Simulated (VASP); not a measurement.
# NaCl (P1) in VASP: relaxation of cell and atoms with PBE+D3(BJ)

Aim: the relaxation of cell and atoms of NaCl with PBE+D3(BJ).

All numbers are computed with VASP 6.6.1; they aren't measurements. Logs are shortened: lines on timing, memory, paths and dates and some standing lists are left out, and cuts for length are marked.

### Step 1. The cell of the first run

The typed cell holds 8 atoms: a = 4.536 Å, b = 7.610 Å, c = 8.007 Å, α = 89.47°, β = 91.04°, γ = 90.59°.

### Step 2. Relaxation of cell and atoms, PBE+D3(BJ)

Contents of INCAR:

```
SYSTEM = NaCl
ALGO = Normal
EDIFF = 1E-6
EDIFFG = -0.025
ENCUT = 600
GGA = PE
IBRION = 2
ISIF = 3
ISMEAR = 0
IVDW = 12
LASPH = .TRUE.
LCHARG = .FALSE.
LREAL = .FALSE.
LWAVE = .FALSE.
NELM = 100
NSW = 80
PREC = Accurate
SIGMA = 0.1
```

Contents of KPOINTS:

```
k-points
0
G
  4 2 2
  0 0 0
```

Contents of POSCAR:

```
NaCl
1.0
    4.5353031714     -0.0230695906     -0.0412075027
   -0.0399577031      7.6097247395      0.0357208230
   -0.0720296570      0.0360492207      8.0063221997
Na Cl
4 4
Direct
    0.4866811191      0.1634922079      0.7497054669
    0.9996118077      0.6536150175      0.7354476991
    1.0060854200      0.3173024472      0.2809153549
    0.4937866482      0.8479660120      0.2308779559
    0.9736225224      0.0327472120      0.7484038563
    0.5239687000      0.4807910198      0.7569609714
    0.5045766569      0.5262319419      0.2455347966
    0.0116671256      0.9778541418      0.2521538988
```

Potentials or basis: VASP PAW PBE potentials, release 64 (Na_pv, Cl).

Run with:

```bash
cat potpaw_PBE.64/Na_pv/POTCAR potpaw_PBE.64/Cl/POTCAR > POTCAR
mpirun -np 1 vasp_std > vasp.out
```

OUTCAR:

```text
SYSTEM = NaCl
   EDIFF = 1E-6
   EDIFFG = -0.025
   ENCUT = 600
   GGA = PE
   IBRION = 2
   ISIF = 3
   ISMEAR = 0
   IVDW = 12
   LASPH = .TRUE.
   LREAL = .FALSE.
   NELM = 100
   NSW = 80
   PREC = Accurate
 IVDW          = 12

 ion  position               nearest neighbor table
   1  0.487  0.163  0.750-   6 2.42   5 2.43   5 2.52
   2  1.000  0.654  0.735-   6 2.52
   3  0.006  0.317  0.281-   8 2.60
   4  0.494  0.848  0.231-   8 2.42   7 2.45   8 2.54
   5  0.974  0.033  0.748-   1 2.43   1 2.52
   6  0.524  0.481  0.757-   1 2.42   2 2.52
   7  0.505  0.526  0.246-   4 2.45
   8  0.012  0.978  0.252-   4 2.42   4 2.54   3 2.60

  LATTYP: Found a triclinic cell.
 ALAT       =     4.5355490429
 B/A-ratio  =     1.7653270380
 C/A-ratio  =     1.6778373269
 COS(alpha) =     0.0092432391
 COS(beta)  =     0.0103793738
 COS(gamma) =     0.0181035452

  Lattice vectors:

 A1 = (  -4.5353031714,   0.0230695906,   0.0412075027)
 A2 = (  -0.0720296570,   0.0360492207,   8.0063221997)
 A3 = (  -0.0399577031,   7.6097247395,   0.0357208230)

Analysis of symmetry for initial positions (statically):
=====================================================================
 Subroutine PRICEL returns:
 Original cell was already a primitive cell.

 Routine SETGRP: Setting up the symmetry group for a
 triclinic supercell.

 Subroutine GETGRP returns: Found  1 space group operations
 (whereof  1 operations were pure point group operations)
 out of a pool of  2 trial point group operations.

The static configuration has the point symmetry C_1 .

Analysis of symmetry for dynamics (positions and initial velocities):
=====================================================================
 Subroutine PRICEL returns:
 Original cell was already a primitive cell.

 Routine SETGRP: Setting up the symmetry group for a
 triclinic supercell.

 Subroutine GETGRP returns: Found  1 space group operations
 (whereof  1 operations were pure point group operations)
 out of a pool of  2 trial point group operations.

The dynamic configuration has the point symmetry C_1 .

 Subroutine INISYM returns: Found  1 space group operations
 (whereof  1 operations are pure point group operations),
 and found     1 'primitive' translations

----------------------------------------------------------------------------------------

                                     Primitive cell

  volume of cell :     276.2818

  direct lattice vectors                    reciprocal lattice vectors
     4.535303171 -0.023069591 -0.041207503     0.220516247  0.001148615  0.001978724
    -0.039957703  7.609724739  0.035720823     0.000663153  0.131417030 -0.000585751
    -0.072029657  0.036049221  8.006322200     0.001132010 -0.000580415  0.124914091

  length of vectors
     4.535549043  7.609913482  8.006727358     0.220528116  0.131420008  0.124920569

  position of ions in fractional coordinates (direct lattice)
     0.486681119  0.163492208  0.749705467
     0.999611808  0.653615018  0.735447699
     0.006085420  0.317302447  0.280915355
     0.493786648  0.847966012  0.230877956
     0.973622522  0.032747212  0.748403856
     0.523968700  0.480791020  0.756960971
     0.504576657  0.526231942  0.245534797
     0.011667126  0.977854142  0.252153899

  ion indices of the primitive-cell ions
   primitive index   ion index
                 1           1
                 2           2
                 3           3
                 4           4
                 5           5
                 6           6
                 7           7
                 8           8

----------------------------------------------------------------------------------------

 KPOINTS: k-points

Automatic generation of k-mesh.
 Grid dimensions read from file:
 generate k-points for:    4    2    2

 Generating k-lattice:

  Cartesian coordinates                     Fractional coordinates (reciprocal lattice)
     0.055129062  0.000287154  0.000494681     0.250000000  0.000000000  0.000000000
     0.000331576  0.065708515 -0.000292876    -0.000000000  0.500000000  0.000000000
     0.000566005 -0.000290208  0.062457046     0.000000000  0.000000000  0.500000000

  Length of vectors
     0.055132029  0.065710004  0.062460284

  Shift w.r.t. Gamma in fractional coordinates (k-lattice)
     0.000000000  0.000000000  0.000000000

 Subroutine IBZKPT returns following result:
 ===========================================

 Found     12 irreducible k-points:

 Following reciprocal coordinates:
            Coordinates               Weight
  0.000000  0.000000  0.000000      1.000000
  0.250000 -0.000000 -0.000000      2.000000
  0.500000 -0.000000 -0.000000      1.000000
  0.000000  0.500000  0.000000      1.000000
  0.250000  0.500000  0.000000      2.000000
  0.500000  0.500000  0.000000      1.000000
  0.000000  0.000000  0.500000      1.000000
  0.250000 -0.000000  0.500000      2.000000
  0.500000 -0.000000  0.500000      1.000000
  0.000000  0.500000  0.500000      1.000000
  0.250000  0.500000  0.500000      2.000000
  0.500000  0.500000  0.500000      1.000000
   k-points           NKPTS =     12   k-points in BZ     NKDIM =     12   number of bands    NBANDS=     33
   number of dos      NEDOS =    301   number of ions     NIONS =      8
   total plane-waves  NPLWV = 147456
   dimension x,y,z NGX =    36 NGY =   64 NGZ =   64
   dimension x,y,z NGXF=    72 NGYF=  128 NGZF=  128
   ions per type =               4   4
   NGX,Y,Z   is equivalent  to a cutoff of  13.20, 13.98, 13.29 a.u.
   NGXF,Y,Z  is equivalent  to a cutoff of  26.39, 27.96, 26.58 a.u.
 SYSTEM =  NaCl
   PREC   = accura    normal or accurate (medium, high low for compatibility)
   ISTART =      0    job   : 0-new  1-cont  2-samecut
   ICHARG =      2    charge: 1-file 2-atom 10-const
   ISPIN  =      1    spin polarized calculation?
   LNONCOLLINEAR =      F non collinear calculations
   LSORBIT =      F    spin-orbit coupling
   LASPH  =      T    aspherical Exc in radial PAW
   ENCUT  =  600.0 eV  44.10 Ry    6.64 a.u.   9.06 15.20 15.99*2*pi/ulx,y,z
   NELM   =    100;   NELMIN=  2; NELMDL= -5     # of ELM steps
   EDIFF  = 0.1E-05   stopping-criterion for ELM
   LREAL  =      F    real-space projection
   EDIFFG = -.3E-01   stopping-criterion for IOM
   NSW    =     80    number of steps for IOM
   IBRION =      2    ionic relax: 0-MD 1-quasi-New 2-CG
   NFREE  =      1    steps in history (QN), initial steepest desc. (CG)
   ISIF   =      3    stress and relaxation
   ISYM   =      2    0-nonsym 1-usesym 2-fastsym
   POTIM  = 0.5000    time-step for ionic-motion
   TEBEG  =    0.0;   TEEND  =   0.0 temperature during run
   PSTRESS=    0.0 pullay stress
   NELECT =      56.0000    total number of electrons
   NUPDOWN=      -1.0000    fix difference up-down
   EMIN   =  10.00;   EMAX   =-10.00  energy-range for DOS
   EFERMI =   0.00;   METHOD = LEGACY
   ISMEAR =     0;   SIGMA  =   0.10  broadening in eV -4-tet -1-fermi 0-gaus
   EFERMI_NEDOS =   21; number of points for ismear=-14 and -15
   IALGO  =     38    algorithm
   IMIX   =      4    mixing-type and parameters
     AMIX     =   0.40;   BMIX     =  1.00
     AMIX_MAG =   1.60;   BMIX_MAG =  1.00
  volume/ion in A,a.u.               =      34.54       233.06
  Fermi-wavevector in a.u.,A,eV,Ry     =   0.961657  1.817268 12.582447  0.924784
  Thomas-Fermi vector in A             =   2.091048
   LORBIT       =      0    0 simple, 1 ext, 2 COOP (PROOUT), +10 PAW based schemes
   GGA     = PE    functional components
   LHFCALC =     F    Hartree Fock is set to
   AEXX    =    0.0000 exact exchange contribution
   IVDW    =    12    specifies the selected vdW correction
   LEPSILON=     F    determine dielectric tensor
   LRPA    =     F    only Hartree local field effects (RPA)
 conjugate gradient relaxation of ions
 non-spin polarized calculation
 Gauss-broadening in eV      SIGMA  =   0.10
  energy-cutoff  :      600.00
  volume of cell :      276.28
 maximum number of plane-waves:      9252
   NGX = 19   NGY = 31   NGZ = 31

--------------------------------------- Ionic step        1  -------------------------------------------

 number of electron      55.9999996 magnetization

 Free energy of the ion-electron system (eV)
  ---------------------------------------------------
  ext. energy  EPLUGINS =         0.00000000
  ---------------------------------------------------
  free energy    TOTEN  =       -25.07324612 eV

  energy without entropy =      -25.07324612  energy(sigma->0) =      -25.07324612

------------------------ aborting loop because EDIFF is reached ----------------------------------------

 Edisp (eV)   -1.05321

 E8    (eV) :    -0.4388

  FORCE on cell =-STRESS in cart. coord.  units (eV):
  Direction    XX          YY          ZZ          XY          YZ          ZX
  --------------------------------------------------------------------------------------
  -------------------------------------------------------------------------------------
  Total       1.82001     1.82386    -0.44610    -0.16087     0.28845    -0.19117
  in kB      10.55436    10.57667    -2.58697    -0.93292     1.67274    -1.10859
  external pressure =        6.18 kB  Pullay stress =        0.00 kB
[... 115 lines left out ...]
  FREE ENERGIE OF THE ION-ELECTRON SYSTEM (eV)
  ---------------------------------------------------
  free  energy   TOTEN  =       -26.3569024789 eV

  energy  without entropy=      -26.3569024789  energy(sigma->0) =      -26.35690248

[... ionic steps 4 to 62 ...]

--------------------------------------- Ionic step       63  -------------------------------------------

 number of electron      56.0000017 magnetization

 E-fermi :   0.0188     XC(G=0):  -8.3445

 val. band max:       -0.4744671394   @ k =   0.0000   0.0000   0.0000
 cond. band min:       4.7877974872   @ k =   0.0000   0.0000   0.0000
 fundamental gap:      5.2622646266
 Fermi energy:         0.0188249088

 k-point     1 :       0.0000    0.0000    0.0000
  band No.  band energies     occupation
      1     -21.2613      2.00000
      2     -21.2610      2.00000
      3     -21.2497      2.00000
      4     -21.2359      2.00000
      5     -21.2348      2.00000
      6     -21.2304      2.00000
[... 510 lines left out ...]
  energy  without entropy=      -28.8001212595  energy(sigma->0) =      -28.80012126

--------------------------------------- Ionic step       65  -------------------------------------------

 number of electron      56.0000017 magnetization

 Free energy of the ion-electron system (eV)
  ---------------------------------------------------
  ext. energy  EPLUGINS =         0.00000000
  ---------------------------------------------------
  free energy    TOTEN  =       -27.02257379 eV

  energy without entropy =      -27.02257379  energy(sigma->0) =      -27.02257379

 E-fermi :  -0.0308     XC(G=0):  -8.3136

 val. band max:       -0.5189266291   @ k =   0.0000   0.0000   0.0000
 cond. band min:       4.7149741139   @ k =   0.0000   0.0000   0.0000
 fundamental gap:      5.2339007430
 Fermi energy:        -0.0308125903

 k-point     1 :       0.0000    0.0000    0.0000
  band No.  band energies     occupation
      1     -21.3163      2.00000
      2     -21.3162      2.00000
      3     -21.3052      2.00000
      4     -21.2918      2.00000
      5     -21.2909      2.00000
      6     -21.2863      2.00000
[... 460 lines left out ...]
  FREE ENERGIE OF THE ION-ELECTRON SYSTEM (eV)
  ---------------------------------------------------
  free  energy   TOTEN  =       -28.8011650840 eV

  energy  without entropy=      -28.8011650840  energy(sigma->0) =      -28.80116508

 reached required accuracy - stopping structural energy minimisation
```

Wall time 56 min (1 thread of AMD EPYC 9R45 (Zen 5), shared host); peak memory 0.46 GiB.

What came out:

```
Free energy                           : -28.8012 eV
Relaxed volume                        : 21.67 Å³/atom
Relaxed cell                          : a = 3.941 Å, b = 8.797 Å, c = 7.867 Å, α = 48.06°, β = 119.79°, γ = 116.40°
Space group after relaxing (to 0.1 Å) : Fm-3m (No. 225)
Energy gained by relaxing             : 334.3 meV/atom
Ionic steps                           : 65
Pressure after relaxing               : 0.0 GPa
Largest force after relaxing          : 0.016 eV/Å
Band gap on the k mesh                : 5.23 eV
Dispersion energy per atom            : -0.222 eV
```

Forces in eV/Å, atoms in the order of the input:
```
Na   0.012  0.004 -0.005
Na   0.011 -0.003 -0.004
Na  -0.010  0.004 -0.006
Na  -0.006  0.010 -0.003
Cl   0.009 -0.008  0.006
Cl   0.011 -0.003  0.010
Cl  -0.014 -0.008 -0.005
Cl  -0.012  0.004  0.008
```

Step by step:
```
step  energy change (eV)  largest force (eV/Å)  pressure (GPa)  volume (Å³)
   1              0.0000                0.9662            0.62       276.28
   3             -0.2304                0.4503           -0.79       289.19
   5             -0.3860                0.2008            0.09       273.15
   7             -0.3983                0.1246            0.02       273.58
   9             -0.4064                0.0628           -0.02       273.31
  11             -0.4102                0.1001           -0.01       272.69
  13             -0.4161                0.2974           -0.02       269.91
  15             -0.4203                0.1869           -0.02       270.64
  17             -0.4405                0.2010           -0.05       268.03
  19             -0.5135                0.3879           -0.46       253.84
  21             -0.5359                0.7525           -0.76       241.10
  23             -0.5400                0.7641           -0.82       240.50
  25             -0.5587                0.8129           -1.05       237.62
  27             -0.6306                0.9816           -1.45       222.84
  29             -0.6442                0.9317           -1.47       225.68
  31             -0.7227                1.1318           -0.63       206.97
  33             -0.7696                0.8880           -1.16       213.31
  35             -0.9658                0.7551           -0.91       208.01
  37             -1.3868                0.8391            1.45       184.98
  39             -1.6252                0.5301            0.33       187.51
  41             -1.7514                0.2411           -0.91       193.57
  43             -1.8923                0.4374            1.04       176.89
  45             -2.0188                0.4484            1.12       174.19
  47             -2.0455                0.4814            1.31       172.82
  49             -2.1980                0.2977           -0.87       184.31
  51             -2.2835                0.2855           -1.01       183.53
  53             -2.5029                0.3831            0.13       173.90
  55             -2.5976                0.3099            0.40       171.88
  57             -2.6427                0.1947           -0.13       174.73
  59             -2.6714                0.0656           -0.04       173.60
  61             -2.6733                0.0397            0.05       173.16
  63             -2.6734                0.0225            0.23       172.11
  65             -2.6747                0.0164            0.01       173.35
```

Final structure:
```
Na Cl
1.0
     3.76059   -0.80233   -0.86155
    -1.70448    8.13780    2.87427
    -1.87186    2.77813    7.11815
Na Cl
4 4
Direct
  0.74566 0.24945 0.75046
  0.24562 0.74996 0.74997
  0.75445 0.24999 0.25032
  0.25380 0.74957 0.25042
  0.99638 0.00033 0.74940
  0.49636 0.50012 0.74959
  0.50407 0.50043 0.25017
  0.00367 0.00014 0.24967
```

Caveat: the volume moved by over 15 % at a fixed basis, so the end points are rough.
